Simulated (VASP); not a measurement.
# AlN (P6_3mc) in VASP: single point with PBE

Aim: the single point of AlN with PBE.

All numbers are computed with VASP 6.6.1; they aren't measurements. Logs are shortened: lines on timing, memory, paths and dates and some standing lists are left out, and cuts for length are marked.

**1. The cell of the first run**

It takes space group P6_3mc (No. 186, hexagonal). Conventional cell: a = 3.130 Å, b = 3.130 Å, c = 5.017 Å, α = 90.00°, β = 90.00°, γ = 120.00°. Al (site symmetry 3m) has 4 N at 1.90 to 1.91 Å within 2.5 Å. N (site symmetry 3m) has 4 Al at 1.90 to 1.91 Å within 2.5 Å.

**2. Single point, PBE**

INCAR reads:

```
SYSTEM = AlN
ALGO = Normal
EDIFF = 1E-6
ENCUT = 600
GGA = PE
GGA_COMPAT = .FALSE.
ISIF = 2
ISMEAR = 0
LASPH = .TRUE.
LCHARG = .FALSE.
LREAL = .FALSE.
LWAVE = .FALSE.
NBANDS = 16
NELM = 120
PREC = Accurate
SIGMA = 0.01
```

KPOINTS reads:

```
k-points
0
G
  8 8 4
  0 0 0
```

POSCAR reads:

```
AlN
1.0
    3.1297804201      0.0000000000      0.0000000000
   -1.5648902101      2.7104693521      0.0000000000
    0.0000000000      0.0000000000      5.0171654391
Al N
2 2
Direct
    0.3333333333      0.6666666667      0.0002284216
    0.6666666667      0.3333333333      0.5002284216
    0.3333333333      0.6666666667      0.3817715784
    0.6666666667      0.3333333333      0.8817715784
```

Potentials or basis: VASP PAW PBE potentials, release 64 (Al, N).

Started as:

```sh
cat potpaw_PBE.64/Al/POTCAR potpaw_PBE.64/N/POTCAR > POTCAR
mpirun -np 1 vasp_std > vasp.out
```

OUTCAR:

```text
SYSTEM = AlN
   EDIFF = 1E-6
   ENCUT = 600
   GGA = PE
   ISIF = 2
   ISMEAR = 0
   LASPH = .TRUE.
   LREAL = .FALSE.
   NELM = 120
   PREC = Accurate

 ion  position               nearest neighbor table
   1  0.333  0.667  0.000-   4 1.90   4 1.90   4 1.90   3 1.91   2 3.09   2 3.09   2 3.09   2 3.09
                             2 3.09   2 3.09
   2  0.667  0.333  0.500-   3 1.90   3 1.90   3 1.90   4 1.91   1 3.09   1 3.09   1 3.09   1 3.09
                             1 3.09   1 3.09
   3  0.333  0.667  0.382-   2 1.90   2 1.90   2 1.90   1 1.91
   4  0.667  0.333  0.882-   1 1.90   1 1.90   1 1.90   2 1.91

  LATTYP: Found a hexagonal cell.
 ALAT       =     3.1297804201
 C/A-ratio  =     1.6030407139

  Lattice vectors:

 A1 = (   3.1297804201,   0.0000000000,   0.0000000000)
 A2 = (  -1.5648902101,   2.7104693521,   0.0000000000)
 A3 = (   0.0000000000,   0.0000000000,   5.0171654391)

Analysis of symmetry for initial positions (statically):
=====================================================================
 Subroutine PRICEL returns:
 Original cell was already a primitive cell.

 Routine SETGRP: Setting up the symmetry group for a
 hexagonal supercell.

 Subroutine GETGRP returns: Found 12 space group operations
 (whereof  6 operations were pure point group operations)
 out of a pool of 24 trial point group operations.

The static configuration has the point symmetry C_3v.
 The point group associated with its full space group is C_6v.

Analysis of symmetry for dynamics (positions and initial velocities):
=====================================================================
 Subroutine PRICEL returns:
 Original cell was already a primitive cell.

 Routine SETGRP: Setting up the symmetry group for a
 hexagonal supercell.

 Subroutine GETGRP returns: Found 12 space group operations
 (whereof  6 operations were pure point group operations)
 out of a pool of 24 trial point group operations.

The dynamic configuration has the point symmetry C_3v.
 The point group associated with its full space group is C_6v.

 Subroutine INISYM returns: Found 12 space group operations
 (whereof  6 operations are pure point group operations),
 and found     1 'primitive' translations

----------------------------------------------------------------------------------------

                                     Primitive cell

  volume of cell :      42.5615

  direct lattice vectors                    reciprocal lattice vectors
     3.129780420  0.000000000  0.000000000     0.319511233  0.184469896  0.000000000
    -1.564890210  2.710469352  0.000000000     0.000000000  0.368939792  0.000000000
     0.000000000  0.000000000  5.017165439     0.000000000  0.000000000  0.199315732

  length of vectors
     3.129780420  3.129780420  5.017165439     0.368939792  0.368939792  0.199315732

  position of ions in fractional coordinates (direct lattice)
     0.333333333  0.666666667  0.000228422
     0.666666667  0.333333333  0.500228422
     0.333333333  0.666666667  0.381771578
     0.666666667  0.333333333  0.881771578

  ion indices of the primitive-cell ions
   primitive index   ion index
                 1           1
                 2           2
                 3           3
                 4           4

----------------------------------------------------------------------------------------

 KPOINTS: k-points

Automatic generation of k-mesh.
 Grid dimensions read from file:
 generate k-points for:    8    8    4

 Generating k-lattice:

  Cartesian coordinates                     Fractional coordinates (reciprocal lattice)
     0.039938904  0.023058737  0.000000000     0.125000000  0.000000000  0.000000000
     0.000000000  0.046117474  0.000000000     0.000000000  0.125000000  0.000000000
     0.000000000  0.000000000  0.049828933     0.000000000  0.000000000  0.250000000

  Length of vectors
     0.046117474  0.046117474  0.049828933

  Shift w.r.t. Gamma in fractional coordinates (k-lattice)
     0.000000000  0.000000000  0.000000000

 Subroutine IBZKPT returns following result:
 ===========================================

 Found     30 irreducible k-points:

 Following reciprocal coordinates:
            Coordinates               Weight
  0.000000  0.000000  0.000000      1.000000
  0.125000 -0.000000  0.000000      6.000000
  0.250000 -0.000000  0.000000      6.000000
  0.375000  0.000000  0.000000      6.000000
  0.500000 -0.000000  0.000000      3.000000
  0.125000  0.125000  0.000000      6.000000
[... 16 lines left out ...]
  0.250000 -0.000000  0.500000      6.000000
  0.375000  0.000000  0.500000      6.000000
 [... further k-points ...]
   k-points           NKPTS =     30   k-points in BZ     NKDIM =     30   number of bands    NBANDS=     16
   number of dos      NEDOS =    301   number of ions     NIONS =      4
   total plane-waves  NPLWV =  31360
   dimension x,y,z NGX =    28 NGY =   28 NGZ =   40
   dimension x,y,z NGXF=    56 NGYF=   56 NGZF=   80
   ions per type =               2   2
   NGX,Y,Z   is equivalent  to a cutoff of  14.87, 14.87, 13.25 a.u.
   NGXF,Y,Z  is equivalent  to a cutoff of  29.75, 29.75, 26.51 a.u.
 SYSTEM =  AlN
   PREC   = accura    normal or accurate (medium, high low for compatibility)
   ISTART =      0    job   : 0-new  1-cont  2-samecut
   ICHARG =      2    charge: 1-file 2-atom 10-const
   ISPIN  =      1    spin polarized calculation?
   LNONCOLLINEAR =      F non collinear calculations
   LSORBIT =      F    spin-orbit coupling
   LASPH  =      T    aspherical Exc in radial PAW
   ENCUT  =  600.0 eV  44.10 Ry    6.64 a.u.   6.25  6.25 10.02*2*pi/ulx,y,z
   NELM   =    120;   NELMIN=  2; NELMDL= -5     # of ELM steps
   EDIFF  = 0.1E-05   stopping-criterion for ELM
   LREAL  =      F    real-space projection
   EDIFFG = 0.1E-04   stopping-criterion for IOM
   NSW    =      0    number of steps for IOM
   IBRION =     -1    ionic relax: 0-MD 1-quasi-New 2-CG
   NFREE  =      0    steps in history (QN), initial steepest desc. (CG)
   ISIF   =      2    stress and relaxation
   ISYM   =      2    0-nonsym 1-usesym 2-fastsym
   POTIM  = 0.5000    time-step for ionic-motion
   TEBEG  =    0.0;   TEEND  =   0.0 temperature during run
   PSTRESS=    0.0 pullay stress
   NELECT =      16.0000    total number of electrons
   NUPDOWN=      -1.0000    fix difference up-down
   EMIN   =  10.00;   EMAX   =-10.00  energy-range for DOS
   EFERMI =   0.00;   METHOD = LEGACY
   ISMEAR =     0;   SIGMA  =   0.01  broadening in eV -4-tet -1-fermi 0-gaus
   EFERMI_NEDOS =   21; number of points for ismear=-14 and -15
   IALGO  =     38    algorithm
   IMIX   =      4    mixing-type and parameters
     AMIX     =   0.40;   BMIX     =  1.00
     AMIX_MAG =   1.60;   BMIX_MAG =  1.00
  volume/ion in A,a.u.               =      10.64        71.80
  Fermi-wavevector in a.u.,A,eV,Ry     =   1.181524  2.232757 18.993720  1.395999
  Thomas-Fermi vector in A             =   2.317796
   LORBIT       =      0    0 simple, 1 ext, 2 COOP (PROOUT), +10 PAW based schemes
   GGA     = PE    functional components
   LHFCALC =     F    Hartree Fock is set to
   AEXX    =    0.0000 exact exchange contribution
   IVDW    =     0    specifies the selected vdW correction
   LEPSILON=     F    determine dielectric tensor
   LRPA    =     F    only Hartree local field effects (RPA)
 non-spin polarized calculation
 Gauss-broadening in eV      SIGMA  =   0.01
  energy-cutoff  :      600.00
  volume of cell :       42.56
 maximum number of plane-waves:      1436
 NGX is ok and might be reduce to    28

 number of electron      15.9999999 magnetization

 Free energy of the ion-electron system (eV)
  ---------------------------------------------------
  ext. energy  EPLUGINS =         0.00000000
  ---------------------------------------------------
  free energy    TOTEN  =       -29.78346668 eV

  energy without entropy =      -29.78346668  energy(sigma->0) =      -29.78346668

 E-fermi :   6.0218     XC(G=0): -10.8290

 val. band max:        5.9685904139   @ k =   0.0000   0.0000   0.0000
 cond. band min:      10.0157713456   @ k =   0.0000   0.0000   0.0000
 fundamental gap:      4.0471809317
 Fermi energy:         6.0218404237

 k-point     1 :       0.0000    0.0000    0.0000
  band No.  band energies     occupation
      1      -9.1024      2.00000
      2      -7.0184      2.00000
      3       0.0607      2.00000
      4       5.1226      2.00000
      5       5.1226      2.00000
      6       5.7655      2.00000
[... 8 lines left out ...]
     15      18.9379      0.00000
     16      18.9379      0.00000

 k-point     2 :       0.1250   -0.0000    0.0000
  band No.  band energies     occupation
      1      -8.9090      2.00000
      2      -6.9109      2.00000
      3       0.2932      2.00000
      4       4.2620      2.00000
      5       4.8843      2.00000
      6       4.9405      2.00000
[... 8 lines left out ...]
     15      18.6709      0.00000
     16      18.9146      0.00000

 k-point     3 :       0.2500   -0.0000    0.0000
  band No.  band energies     occupation
      1      -8.3706      2.00000
      2      -6.6576      2.00000
      3       0.9606      2.00000
      4       2.5607      2.00000
      5       3.5252      2.00000
      6       4.4266      2.00000
[... 8 lines left out ...]
     15      17.8816      0.00000
     16      19.1165      0.00000

 k-point     4 :       0.3750    0.0000    0.0000
  band No.  band energies     occupation
      1      -7.6450      2.00000
      2      -6.4745      2.00000
      3       1.1337      2.00000
      4       1.9369      2.00000
      5       2.3422      2.00000
      6       4.0528      2.00000
[... 8 lines left out ...]
     15      18.0886      0.00000
     16      20.6363      0.00000
[... 324 lines left out ...]
 k-point    22 :       0.1250   -0.0000    0.5000
  band No.  band energies     occupation
      1      -8.0703      2.00000
      2      -8.0703      2.00000
      3       2.5955      2.00000
      4       2.5955      2.00000
      5       4.9180      2.00000
      6       4.9180      2.00000
[... 8 lines left out ...]
     15      17.7564      0.00000
     16      17.7564      0.00000

 k-point    23 :       0.2500   -0.0000    0.5000
  band No.  band energies     occupation
      1      -7.6229      2.00000
      2      -7.6229      2.00000
      3       1.9898      2.00000
      4       1.9898      2.00000
      5       4.3896      2.00000
      6       4.3896      2.00000
[... 8 lines left out ...]
     15      18.6348      0.00000
     16      18.6348      0.00000

 k-point    24 :       0.3750    0.0000    0.5000
  band No.  band energies     occupation
      1      -7.0869      2.00000
      2      -7.0869      2.00000
      3       0.9411      2.00000
      4       0.9411      2.00000
      5       4.4954      2.00000
      6       4.4954      2.00000
[... 8 lines left out ...]
     15      19.0430      0.00000
     16      19.0430      0.00000

 [... further k-points ...]

------------------------ aborting loop because EDIFF is reached ----------------------------------------

  FORCE on cell =-STRESS in cart. coord.  units (eV):
  Direction    XX          YY          ZZ          XY          YZ          ZX
  --------------------------------------------------------------------------------------
  -------------------------------------------------------------------------------------
  Total       -0.0818628     -0.0818628     -0.0670903      0.0000000      0.0000000      0.0000000
  in kB       -3.0816310     -3.0816310     -2.5255342      0.0000000      0.0000000      0.0000000
  external PRESSURE =      -2.8962654 kB  Pullay stress =       0.0000000 kB

 VOLUME and BASIS-vectors are now :
 -----------------------------------------------------------------------------
  energy-cutoff  :      600.00
  volume of cell :       42.56
      direct lattice vectors                 reciprocal lattice vectors
     3.129780420  0.000000000  0.000000000     0.319511233  0.184469896  0.000000000
    -1.564890210  2.710469352  0.000000000     0.000000000  0.368939792  0.000000000
     0.000000000  0.000000000  5.017165439     0.000000000  0.000000000  0.199315732

 POSITION                                       TOTAL-FORCE (eV/Angst)
 -----------------------------------------------------------------------------------
     -0.00000      1.80698      0.00115        -0.000000      0.000000      0.000347
      1.56489      0.90349      2.50973        -0.000000     -0.000000      0.000347
     -0.00000      1.80698      1.91541        -0.000000     -0.000000     -0.000347
      1.56489      0.90349      4.42399         0.000000      0.000000     -0.000347
 -----------------------------------------------------------------------------------
    total drift:                               -0.000000      0.000000      0.000608

  FREE ENERGIE OF THE ION-ELECTRON SYSTEM (eV)
  ---------------------------------------------------
  free  energy   TOTEN  =       -29.7834666840 eV

  energy  without entropy=      -29.7834666840  energy(sigma->0) =      -29.78346668
```

Wall time 22 s (1 thread of Intel Xeon Platinum 8259CL at 2.50GHz (Skylake/Cascade Lake), shared host); peak memory 0.17 GiB.

Results:

- Free energy: -29.7835 eV
- Pressure: -0.3 GPa
- Band gap on the k mesh: 4.05 eV

Levels at points of the mesh, in eV from the valence-band top:
```
           k point  band 5  band 6  band 7  band 8  band 9  band 10  band 11  band 12
(0.00, 0.00, 0.00)   -0.85   -0.20   -0.20    0.00    4.05     6.51    10.46    11.03
(0.50, 0.00, 0.00)   -3.30   -2.06   -1.74   -0.68    5.76     5.76     8.03    10.15
(0.00, 0.00, 0.50)   -0.53   -0.53   -0.53   -0.53    6.31     6.31    10.17    10.17
(0.50, 0.00, 0.50)   -1.44   -1.44   -1.35   -1.35    5.25     5.25     9.14     9.14
```
